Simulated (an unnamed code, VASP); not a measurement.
**Two plane-wave programs on Si2P**

INCAR

```
PREC = Accurate ; ENCUT = 520
EDIFF = 1E-7 ; ISMEAR = 0
SIGMA = 0.1 ; LREAL = False
LASPH = True ; NELM = 60
ALGO = Normal ; ISIF = 2
LWAVE = False ; LCHARG = False
GGA = PE ; NBANDS = 14
```

KPOINTS

```
regular mesh
0
Gamma
  6 6 4
```

The input POSCAR:

```
Si2P
1.0
    3.4983796000      0.0000000000      0.0000000000
    0.0000000000      3.4983796000      0.0000000000
    0.0000000000      0.0000000000      4.8968876900
Si P
2 1
Direct
    0.0000000000      0.0000000000      0.7570443100
    0.0000000000      0.0000000000      0.2429556900
    0.5000000000      0.5000000000      0.0000000000
```

Input for the unnamed code:

```yaml
crystal:
  lattice:
    - [3.4983796, 0.0, 0.0]
    - [0.0, 3.4983796, 0.0]
    - [0.0, 0.0, 4.89688769]
  atoms:
    - { symbol: Si, position: [0.0, 0.0, 0.75704431] }
    - { symbol: Si, position: [0.0, 0.0, 0.24295569] }
    - { symbol: P, position: [0.5, 0.5, 0.0] }
basis:
  ecutwfc: 420
kpoints:
  mp_grid: { grid: [6, 6, 4] }
hamiltonian:
  xc: pbe
scf:
  occupations: { method: gaussian, width: 0.1 }
  lower_state_search: "off"
output:
  forces: true
  stress: true
  eigenvalues: true
```

Alike in both runs: task single point; functional PBE; k mesh 6 × 6 × 4; occupations gaussian, width 0.1 eV; no spin polarisation.

|  | VASP | unnamed code |
| --- | --- | --- |
| version | VASP 6.6.1 | unnamed code |
| potentials or method | VASP PAW PBE potentials, release 64 (Si, P) | scalar-relativistic, plane waves, PAW |
| plane-wave cutoff (eV) | 520 | 420 |
| valence electrons in the cell | 13 | 13 |

|  | VASP | unnamed code | unnamed code less VASP |
| --- | --- | --- | --- |
| gap on the k mesh at the Fermi level (eV) | none | none | - |
| pressure (GPa) | -6.9 | -6.8 | +0.04 |
| traceless stress, the component that is largest in VASP (GPa) | 4.55 | 4.55 | 0.000 |
| rms of the force components (eV/Å) | 0.067 | 0.066 | -0.0009 |

Atom by atom the forces differ by 0.001 eV/Å (rms over components). A gap of «none» marks a metal or a gap that the smearing closes.

How long it took:

|  | unnamed code | VASP |
| --- | --- | --- |
| wall time | 2.7 s | not given |
| run on | 1 thread | 1 core |
| processor | AMD EPYC 7R43 (Zen 3) | AMD EPYC 7R13 |
| launch command | `dft run input.yaml --threads 1 --pin off --max-ram 2560MiB --backend cpu --events-out ev --progress --plain --runs-dir out` | `mpirun -np 1 vasp_std > vasp.out` |

Each time is that of a single run on a shared host, so it is rough. A run may also have computed things that aren't shown. The unnamed code was a development build. These times show the scale of the cost.
